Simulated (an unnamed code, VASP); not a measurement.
## Two plane-wave programs on PbS

Contents of POSCAR:

```
PbS
1.0
    0.0000000000      3.0320411529      3.0320411529
    3.0320411529      0.0000000000      3.0320411529
    3.0320411529      3.0320411529      0.0000000000
Pb S
1 1
Direct
    0.0000000000      0.0000000000      0.0000000000
    0.5000000000      0.5000000000      0.5000000000
```

The input INCAR.step1:

```
ALGO = Normal ; EDIFF = 1E-5
ENCUT = 520 ; GGA = PE
ISIF = 2 ; ISMEAR = 0
LASPH = T ; LCHARG = F
LREAL = F ; LWAVE = T
NBANDS = 17 ; NELM = 60
PREC = Accurate ; SIGMA = 0.01
```

The input INCAR.step2:

```
ALGO = Normal ; EDIFF = 1E-6
ENCUT = 520 ; GGA = PE
HFSCREEN = 0.2079 ; ISIF = 2
ISMEAR = 0 ; ISTART = 1
LASPH = T ; LCHARG = F
LHFCALC = T ; LREAL = F
LWAVE = F ; NBANDS = 17
NELM = 60 ; PREC = Accurate
PRECFOCK = Normal ; SIGMA = 0.01
```

File KPOINTS:

```
k-points
0
Gamma
  6 6 6
```

Input for the unnamed code:

```yaml
crystal:
  lattice:
    - [0.0, 3.0320411529, 3.0320411529]
    - [3.0320411529, 0.0, 3.0320411529]
    - [3.0320411529, 3.0320411529, 0.0]
  atoms:
    - { symbol: Pb, position: [0.0, 0.0, 0.0] }
    - { symbol: S, position: [0.5, 0.5, 0.5] }
kpoints:
  mp_grid: { grid: [6, 6, 6] }
  band_path:
    path:
      - [0.0, 0.0, 0.0]
      - [0.5, 0.0, 0.5]
      - [0.625, 0.25, 0.625]
      - [0.375, 0.375, 0.75]
      - [0.5, 0.5, 0.5]
      - [0.5, 0.25, 0.75]
      - [0.0, 0.0, 0.5]
    npoints: 1
hamiltonian:
  xc: hse06
scf:
  occupations: { method: fixed }
  n_extra_bands: 4
output:
  forces: true
  stress: true
  eigenvalues: true
```

Change from the starting cell: hydrostatic strain +1.5%.

Alike in both runs: task single point; functional HSE06; k mesh 6 × 6 × 6; no spin polarisation.

|  | VASP | unnamed code |
| --- | --- | --- |
| version | VASP 6.6.1 | unnamed code |
| potentials or method | VASP PAW PBE potentials, release 64 (Pb_d, S) | plane waves, PAW |
| plane-wave cutoff (eV) | 520 | 420 |
| occupations | gaussian, width 0.01 eV | fixed |
| valence electrons in the cell | 20 | 20 |

|  | VASP | unnamed code | unnamed code less VASP |
| --- | --- | --- | --- |
| gap on the k mesh at the Fermi level (eV) | 1.05 | 1.05 | -0.006 |
| pressure (GPa) | -2.6 | -2.5 | +0.10 |

The unnamed code's warnings: stress exchange threshold loose, stress scf threshold loose.

Neither program's run includes spin-orbit coupling.

Cost of the runs:

|  | unnamed code | VASP |
| --- | --- | --- |
| wall time | 69 s | not given |
| run on | 2 threads | 1 core |
| processor | Arm Neoverse V1 | virtual AMD Turin |
| launch command | `dft run input.yaml --threads 2 --pin off --max-ram 2211MiB --backend cpu --events-out ev --progress --plain --runs-dir out` | `mpirun -np 1 vasp_std > vasp.out` |

Each time is that of a single run on a shared host, so it is rough. A time includes anything else that the run computed. The unnamed code was a development build.
